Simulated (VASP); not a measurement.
Write the native input for VASP 6.6.1 that does the following.

```yaml
Task: single point
Functional: PBE
Dispersion: D3(BJ)
Potentials_or_basis: VASP PAW PBE potentials, release 64 (C, O)
Cutoff: 520 eV
k_mesh: 5 × 8 × 1
Occupations: gaussian, width 0.05 eV
Spin: no spin polarisation
Dipole_correction: yes
Further_INCAR_settings: LREAL = Auto; ALGO = Normal; EDIFF = 1e-07; NBANDS = 62
```

The structure of C21O lies in POSCAR:

```
C21O
1.0
    5.0304222913      0.0000000000      0.0000000000
    0.0000000000      3.5570457144      0.0000000000
    0.0000000000      0.0000000000     23.4251415636
C O
21 1
Direct
    0.2500000000      0.0000000000      0.1707567055
    0.7500000000      0.0000000000      0.1707567055
    0.0000000000      0.2500000000      0.1707567055
    0.5000000000      0.2500000000      0.1707567055
    0.0000000000      0.5000000000      0.2244428517
    0.5000000000      0.5000000000      0.2244428517
    0.2500000000      0.7500000000      0.2244428517
    0.7500000000      0.7500000000      0.2244428517
    0.2500000000      0.0023818349      0.2779881475
    0.7500000000      0.0023818349      0.2779881475
    0.0000000000      0.2476181651      0.2779881475
    0.5000000000      0.2476181651      0.2779881475
    0.0000000000      0.5094747643      0.3331640773
    0.5000000000      0.5094747643      0.3331640773
    0.2500000000      0.7405252357      0.3331640773
    0.7500000000      0.7405252357      0.3331640773
    0.2500000000      0.0286707462      0.3788724836
    0.7500000000      0.0286707462      0.3788724836
    0.0000000000      0.2213292538      0.3788724836
    0.5000000000      0.2213292538      0.3788724836
    0.2500000000      0.5286707462      0.5731082362
    0.2500000000      0.5286707462      0.5240156833
```

These files were run (other wordings do the same):

INCAR

```
PREC = Accurate ; ENCUT = 520
EDIFF = 1E-7 ; ISMEAR = 0
SIGMA = 0.05 ; LREAL = Auto
LASPH = True ; NELM = 60
ALGO = Normal ; ISIF = 2
LWAVE = False ; LCHARG = True
LDIPOL = True ; IDIPOL = 3
DIPOL = 0.5 0.5 0.302 ; GGA = PE
IVDW = 12 ; LELF = True
LVHAR = True ; LVACPOTAV = True
NBANDS = 62
```

KPOINTS

```
Automatic mesh
0
Gamma
  5 8 1
```

Potentials or basis: VASP PAW PBE potentials, release 64 (C, O).

Launch:

```bash
$ cat potpaw_PBE.64/C/POTCAR potpaw_PBE.64/O/POTCAR > POTCAR
$ mpirun -np 1 vasp_std > vasp.out
```

Results of the run:

The largest force is 4.362 eV/Å and the band gap on the k mesh is zero (bands 45 and 46 overlap by 0.03 eV). The dispersion energy per atom is -0.141 eV.

Run time: 27 min on 1 thread of AMD EPYC 7R13, with other jobs on the host, peak memory 0.6 GiB.
